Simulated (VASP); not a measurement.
Here is a VASP 6.6.1 calculation.

Contents of POSCAR:

```
CuI
1.0
    0.0000000000      3.0116922592      3.0116922592
    3.0116922592      0.0000000000      3.0116922592
    3.0116922592      3.0116922592      0.0000000000
Cu I
1 1
Direct
    0.7500000000      0.7500000000      0.7500000000
    0.0000000000      0.0000000000      0.0000000000
```

File INCAR.step1:

```
SYSTEM = CuI
PREC = Accurate
ENCUT = 600
ISMEAR = 0
SIGMA = 0.01
LREAL = .FALSE.
LASPH = .TRUE.
NELM = 100
GGA = PE
ALGO = Normal
EDIFF = 1E-4
LWAVE = .TRUE.
LCHARG = .FALSE.
```

Contents of INCAR.step2:

```
SYSTEM = CuI
PREC = Accurate
ENCUT = 600
EDIFF = 1E-7
ISMEAR = 0
SIGMA = 0.01
LREAL = .FALSE.
LASPH = .TRUE.
NELM = 100
ALGO = Normal
ISIF = 3
LWAVE = .FALSE.
LCHARG = .FALSE.
METAGGA = R2SCAN
LMIXTAU = .TRUE.
IBRION = 2
NSW = 100
EDIFFG = -0.002
PSTRESS = 150.0
ISTART = 1
```

The input KPOINTS:

```
Automatic mesh
0
G
  6 6 6
  0 0 0
```

Potentials or basis: VASP PAW PBE potentials, release 64 (Cu, I).

Command:

```sh
$ cat potpaw_PBE.64/Cu/POTCAR potpaw_PBE.64/I/POTCAR > POTCAR
$ cp INCAR.step1 INCAR
$ mpirun -np 1 vasp_std > vasp.out
$ cp INCAR.step2 INCAR
$ mpirun -np 1 vasp_std > vasp.out
```

(1) Predict the relaxed volume.

(2) What does it give for the relaxed cell?

(3) What does it give for the band gap on the k mesh?

(4) What does it give for the space group after relaxing (to 0.1 Å)?

## Answers

(1) 22.27 Å³/atom.

(2) a = 3.979 Å, b = 3.979 Å, c = 3.979 Å, α = 60.00°, β = 60.00°, γ = 60.00°.

(3) 2.39 eV.

(4) F-43m (No. 216).

Caveat: the cell is relaxed towards a set pressure, so the run minimises the enthalpy, not the energy; the volume moved by over 15 % at a fixed basis, so the end points are rough; the PAW data sets were made with another functional, which shifts forces and pressure a little; spin-orbit coupling is left out, which moves the levels of the heavy elements.

Cost: the r2SCAN cell relaxation behind this (2 atoms in its input) took 8.1 min on one MPI rank of Intel Xeon 8481C. The host was shared with other jobs.
